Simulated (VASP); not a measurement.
# KI (P4/mmm) in VASP: single point with HSE06

Aim: the single point of KI with HSE06.

Everything below comes from runs of VASP 6.6.1. Logs are shortened: lines on timing, memory, paths and dates and some standing lists are left out, and cuts for length are marked.

### 1 The cell of the first run

It takes space group P4/mmm (No. 123, tetragonal). The conventional cell has a = 4.291 Å, b = 4.291 Å, c = 4.275 Å, α = 90.00°, β = 90.00°, γ = 90.00°. Within 4.9 Å of K (site symmetry 4/mmm) lie 8 I at 3.71 Å and 6 K at 4.28 to 4.29 Å. Within 4.9 Å of I (site symmetry 4/mmm) lie 8 K at 3.71 Å and 6 I at 4.28 to 4.29 Å.

### 2 Single point, HSE06 (uniaxial z strain -0.4%)

POSCAR reads:

```
KI
1.0
    4.2909401140      0.0000000000      0.0000000000
    0.0000000000      4.2909401140      0.0000000000
    0.0000000000      0.0000000000      4.2754927296
K I
1 1
Direct
    0.0000000000      0.0000000000      0.0000000000
    0.5000000000      0.5000000000      0.5000000000
```

INCAR.step1 reads:

```
ALGO = Normal ; EDIFF = 1E-5
ENCUT = 520 ; GGA = PE
ISIF = 2 ; ISMEAR = 0
LASPH = True ; LCHARG = False
LREAL = False ; LWAVE = True
NBANDS = 15 ; NELM = 80
PREC = Accurate ; SIGMA = 0.01
```

INCAR.step2 reads:

```
ALGO = Normal ; EDIFF = 1E-6
ENCUT = 520 ; GGA = PE
HFSCREEN = 0.2079 ; ISIF = 2
ISMEAR = 0 ; ISTART = 1
LASPH = True ; LCHARG = False
LHFCALC = True ; LREAL = False
LWAVE = False ; NBANDS = 15
NELM = 80 ; PREC = Accurate
PRECFOCK = Normal ; SIGMA = 0.01
```

KPOINTS reads:

```
k-points
0
Gamma
  4 4 4
```

Potentials or basis: VASP PAW PBE potentials, release 64 (K_sv, I).

On the command line:

```
$ cat potpaw_PBE.64/K_sv/POTCAR potpaw_PBE.64/I/POTCAR > POTCAR
$ cp INCAR.step1 INCAR
$ mpirun -np 1 vasp_std > vasp.out
$ cp INCAR.step2 INCAR
$ mpirun -np 1 vasp_std > vasp.out
```

OUTCAR:

```text
EDIFF = 1E-6
   ENCUT = 520
   GGA = PE
   HFSCREEN = 0.2079
   ISIF = 2
   ISMEAR = 0
   ISTART = 1
   LASPH = True
   LHFCALC = True
   LREAL = False
   NELM = 80
   PREC = Accurate
   PRECFOCK = Normal

 ion  position               nearest neighbor table
   1  0.000  0.000  0.000-
   2  0.500  0.500  0.500-

  LATTYP: Found a simple tetragonal cell.
 ALAT       =     4.2909401140
 C/A-ratio  =     0.9964000000

  Lattice vectors:

 A1 = (   4.2909401140,   0.0000000000,   0.0000000000)
 A2 = (   0.0000000000,   4.2909401140,   0.0000000000)
 A3 = (   0.0000000000,   0.0000000000,   4.2754927296)

Analysis of symmetry for initial positions (statically):
=====================================================================
 Subroutine PRICEL returns:
 Original cell was already a primitive cell.

 Routine SETGRP: Setting up the symmetry group for a
 simple tetragonal supercell.

 Subroutine GETGRP returns: Found 16 space group operations
 (whereof 16 operations were pure point group operations)
 out of a pool of 16 trial point group operations.

The static configuration has the point symmetry D_4h.

Analysis of symmetry for dynamics (positions and initial velocities):
=====================================================================
 Subroutine PRICEL returns:
 Original cell was already a primitive cell.

 Routine SETGRP: Setting up the symmetry group for a
 simple tetragonal supercell.

 Subroutine GETGRP returns: Found 16 space group operations
 (whereof 16 operations were pure point group operations)
 out of a pool of 16 trial point group operations.

The dynamic configuration has the point symmetry D_4h.

 Subroutine INISYM returns: Found 16 space group operations
 (whereof 16 operations are pure point group operations),
 and found     1 'primitive' translations

----------------------------------------------------------------------------------------

                                     Primitive cell

  volume of cell :      78.7211

  direct lattice vectors                    reciprocal lattice vectors
     4.290940114  0.000000000  0.000000000     0.233049163  0.000000000  0.000000000
     0.000000000  4.290940114  0.000000000     0.000000000  0.233049163  0.000000000
     0.000000000  0.000000000  4.275492730     0.000000000  0.000000000  0.233891171

  length of vectors
     4.290940114  4.290940114  4.275492730     0.233049163  0.233049163  0.233891171

  position of ions in fractional coordinates (direct lattice)
     0.000000000  0.000000000  0.000000000
     0.500000000  0.500000000  0.500000000

  ion indices of the primitive-cell ions
   primitive index   ion index
                 1           1
                 2           2

----------------------------------------------------------------------------------------

 KPOINTS: k-points

Automatic generation of k-mesh.
 Grid dimensions read from file:
 generate k-points for:    4    4    4

 Generating k-lattice:

  Cartesian coordinates                     Fractional coordinates (reciprocal lattice)
     0.058262291  0.000000000  0.000000000     0.250000000  0.000000000  0.000000000
     0.000000000  0.058262291  0.000000000     0.000000000  0.250000000  0.000000000
     0.000000000  0.000000000  0.058472793     0.000000000  0.000000000  0.250000000

  Length of vectors
     0.058262291  0.058262291  0.058472793

  Shift w.r.t. Gamma in fractional coordinates (k-lattice)
     0.000000000  0.000000000  0.000000000

 Subroutine IBZKPT returns following result:
 ===========================================

 Found     18 irreducible k-points:

 Following reciprocal coordinates:
            Coordinates               Weight
  0.000000  0.000000  0.000000      1.000000
  0.250000  0.000000  0.000000      4.000000
  0.500000  0.000000  0.000000      2.000000
  0.250000  0.250000  0.000000      4.000000
  0.500000  0.250000  0.000000      4.000000
  0.500000  0.500000  0.000000      1.000000
[... 10 lines left out ...]
  0.500000  0.250000  0.500000      4.000000
  0.500000  0.500000  0.500000      1.000000
   k-points           NKPTS =     18   k-points in BZ     NKDIM =     64   number of bands    NBANDS=     15
   number of dos      NEDOS =    301   number of ions     NIONS =      2
   total plane-waves  NPLWV =  32768
   dimension x,y,z NGX =    32 NGY =   32 NGZ =   32
   dimension x,y,z NGXF=    64 NGYF=   64 NGZF=   64
   ions per type =               1   1
   NGX,Y,Z   is equivalent  to a cutoff of  12.40, 12.40, 12.44 a.u.
   NGXF,Y,Z  is equivalent  to a cutoff of  24.80, 24.80, 24.89 a.u.
 SYSTEM =  unknown system
   PREC   = accura    normal or accurate (medium, high low for compatibility)
   ISTART =      1    job   : 0-new  1-cont  2-samecut
   ICHARG =      0    charge: 1-file 2-atom 10-const
   ISPIN  =      1    spin polarized calculation?
   LNONCOLLINEAR =      F non collinear calculations
   LSORBIT =      F    spin-orbit coupling
   LASPH  =      T    aspherical Exc in radial PAW
   ENCUT  =  520.0 eV  38.22 Ry    6.18 a.u.   7.98  7.98  7.95*2*pi/ulx,y,z
   NELM   =     80;   NELMIN=  2; NELMDL=  0     # of ELM steps
   EDIFF  = 0.1E-05   stopping-criterion for ELM
   LREAL  =      F    real-space projection
   EDIFFG = 0.1E-04   stopping-criterion for IOM
   NSW    =      0    number of steps for IOM
   IBRION =     -1    ionic relax: 0-MD 1-quasi-New 2-CG
   NFREE  =      0    steps in history (QN), initial steepest desc. (CG)
   ISIF   =      2    stress and relaxation
   ISYM   =      3    0-nonsym 1-usesym 2-fastsym
   POTIM  = 0.5000    time-step for ionic-motion
   TEBEG  =    0.0;   TEEND  =   0.0 temperature during run
   PSTRESS=    0.0 pullay stress
   NELECT =      16.0000    total number of electrons
   NUPDOWN=      -1.0000    fix difference up-down
   EMIN   =  10.00;   EMAX   =-10.00  energy-range for DOS
   EFERMI =   0.00;   METHOD = LEGACY
   ISMEAR =     0;   SIGMA  =   0.01  broadening in eV -4-tet -1-fermi 0-gaus
   EFERMI_NEDOS =   21; number of points for ismear=-14 and -15
   IALGO  =     38    algorithm
   IMIX   =      1    mixing-type and parameters
     AMIX     =   0.40;   BMIX     =  1.00
     AMIX_MAG =   1.60;   BMIX_MAG =  1.00
  volume/ion in A,a.u.               =      39.36       265.62
  Fermi-wavevector in a.u.,A,eV,Ry     =   0.962538  1.818933 12.605513  0.926479
  Thomas-Fermi vector in A             =   2.092005
   LORBIT       =      0    0 simple, 1 ext, 2 COOP (PROOUT), +10 PAW based schemes
   GGA     = PE    functional components
   LHFCALC =     T    Hartree Fock is set to
   PRECFOCK=normal    Normal, Fast or Accurate (Low or Medium for compatibility)
   ENCUT4O =  -1.0   cutoff for four orbital integrals eV
   NKREDX  =     1    reduce k-point grid by
   NKREDY  =     1    reduce k-point grid by
   NKREDZ  =     1    reduce k-point grid by
   AEXX    =    0.2500 exact exchange contribution
   HFSCREEN=    0.2079 screening length (either q_TF or 0.3 A-1)
   HFSCREENC=   0.2079 screening length for correlation (either q_TF or 0.3 A-1)
   ENCUTFOCK=  -1.0 apply spherical cutoff to Coloumb kernel
   IVDW    =     0    specifies the selected vdW correction
   LEPSILON=     F    determine dielectric tensor
   LRPA    =     F    only Hartree local field effects (RPA)
 non-spin polarized calculation
 Gauss-broadening in eV      SIGMA  =   0.01
  energy-cutoff  :      520.00
  volume of cell :       78.72
 maximum number of plane-waves:      2176
 NGX is ok and might be reduce to    32

 number of electron      16.0000003 magnetization

 Free energy of the ion-electron system (eV)
  ---------------------------------------------------
  ext. energy  EPLUGINS =         0.00000000
  ---------------------------------------------------
  free energy    TOTEN  =        -6.25537794 eV

  energy without entropy =       -6.25537794  energy(sigma->0) =       -6.25537794

 E-fermi :   0.3043     XC(G=0):  -6.4770

 val. band max:        0.2482302663   @ k =   0.5000   0.5000   0.0000
 cond. band min:       4.5431457510   @ k =   0.0000   0.0000   0.0000
 fundamental gap:      4.2949154847
 Fermi energy:         0.3042706950

 k-point     1 :       0.0000    0.0000    0.0000
  band No.  band energies     occupation
      1     -31.5395      2.00000
      2     -13.6380      2.00000
      3     -13.6380      2.00000
      4     -13.6379      2.00000
      5     -11.8855      2.00000
      6      -0.1672      2.00000
      7      -0.1672      2.00000
      8      -0.1411      2.00000
      9       4.5431      0.00000
     10       6.0054      0.00000
     11       6.0227      0.00000
     12      10.0353      0.00000
     13      10.0627      0.00000
     14      10.0627      0.00000
     15      12.1223      0.00000

 k-point     2 :       0.2500    0.0000    0.0000
  band No.  band energies     occupation
      1     -31.5371      2.00000
      2     -13.7313      2.00000
      3     -13.6317      2.00000
      4     -13.6317      2.00000
      5     -11.7119      2.00000
      6      -1.3603      2.00000
      7      -0.1228      2.00000
      8      -0.0961      2.00000
      9       5.6052      0.00000
     10       6.4952      0.00000
     11       7.4376      0.00000
     12       9.8343      0.00000
     13       9.8625      0.00000
     14      10.2270      0.00000
     15      10.3402      0.00000
[... 257 lines left out ...]
      3     -13.7113      2.00000
      4     -13.6587      2.00000
      5     -11.3901      2.00000
      6      -1.5985      2.00000
      7      -1.5863      2.00000
      8      -0.7782      2.00000
      9       5.8065      0.00000
     10       7.3982      0.00000
     11       7.4006      0.00000
     12       8.8899      0.00000
     13      10.6634      0.00000
     14      10.6861      0.00000
     15      11.3055      0.00000

 k-point    18 :       0.5000    0.5000    0.5000
  band No.  band energies     occupation
      1     -31.5255      2.00000
      2     -13.7039      2.00000
      3     -13.7005      2.00000
      4     -13.7005      2.00000
      5     -11.2897      2.00000
      6      -1.5626      2.00000
      7      -1.5513      2.00000
      8      -1.5513      2.00000
      9       6.8314      0.00000
     10       6.8314      0.00000
     11       6.8384      0.00000
     12      10.5668      0.00000
     13      10.5668      0.00000
     14      10.5905      0.00000
     15      10.6692      0.00000

------------------------ aborting loop because EDIFF is reached ----------------------------------------

  FORCE on cell =-STRESS in cart. coord.  units (eV):
  Direction    XX          YY          ZZ          XY          YZ          ZX
  --------------------------------------------------------------------------------------
  -------------------------------------------------------------------------------------
  Total        0.1538043      0.1538043      0.2104576      0.0000000     -0.0000000      0.0000000
  in kB        3.1303136      3.1303136      4.2833556      0.0000000     -0.0000000      0.0000000
  external PRESSURE =       3.5146609 kB  Pullay stress =       0.0000000 kB

 VOLUME and BASIS-vectors are now :
 -----------------------------------------------------------------------------
  energy-cutoff  :      520.00
  volume of cell :       78.72
      direct lattice vectors                 reciprocal lattice vectors
     4.290940114  0.000000000  0.000000000     0.233049163  0.000000000  0.000000000
     0.000000000  4.290940114  0.000000000     0.000000000  0.233049163  0.000000000
     0.000000000  0.000000000  4.275492730     0.000000000  0.000000000  0.233891171

 POSITION                                       TOTAL-FORCE (eV/Angst)
 -----------------------------------------------------------------------------------
      0.00000      0.00000      0.00000         0.000000      0.000000      0.000000
      2.14547      2.14547      2.13775         0.000000      0.000000      0.000000
 -----------------------------------------------------------------------------------
    total drift:                               -0.000003     -0.000003     -0.000002

  FREE ENERGIE OF THE ION-ELECTRON SYSTEM (eV)
  ---------------------------------------------------
  free  energy   TOTEN  =        -6.2553779433 eV

  energy  without entropy=       -6.2553779433  energy(sigma->0) =       -6.25537794
```

Run time: 11 min. Hardware: 1 thread of AMD EPYC 7R13 (Zen 3), shared host; peak memory 0.28 GiB.

What came out:

```yaml
Free_energy: -6.2554 eV
Pressure: 0.4 GPa
Band_gap_on_the_k_mesh: 4.29 eV (least direct gap 4.68 eV)
```

Levels at points of the mesh, in eV from the valence-band top:
```csv
k point,band 6,band 7,band 8,band 9,band 10,band 11
"(0.00, 0.00, 0.00)",-0.42,-0.42,-0.39,4.29,5.76,5.77
"(0.50, 0.00, 0.00)",-2.47,-0.33,-0.30,6.48,7.37,8.05
"(0.50, 0.50, 0.00)",-1.88,-1.88,0.00,4.86,6.81,8.02
"(0.00, 0.00, 0.50)",-2.47,-0.32,-0.32,6.47,7.38,8.04
"(0.50, 0.00, 0.50)",-1.88,-1.87,-0.02,4.87,6.78,7.99
"(0.50, 0.50, 0.50)",-1.81,-1.80,-1.80,6.58,6.58,6.59
```

Caveat: the cell differs from its parent crystal (uniaxial z strain -0.4%); the structure was generated, so it needn't be the stable form of KI; the PAW data sets were made with another functional, which shifts forces and pressure a little; spin-orbit coupling is left out, which moves the levels of the heavy elements. A k mesh can miss the band edges.
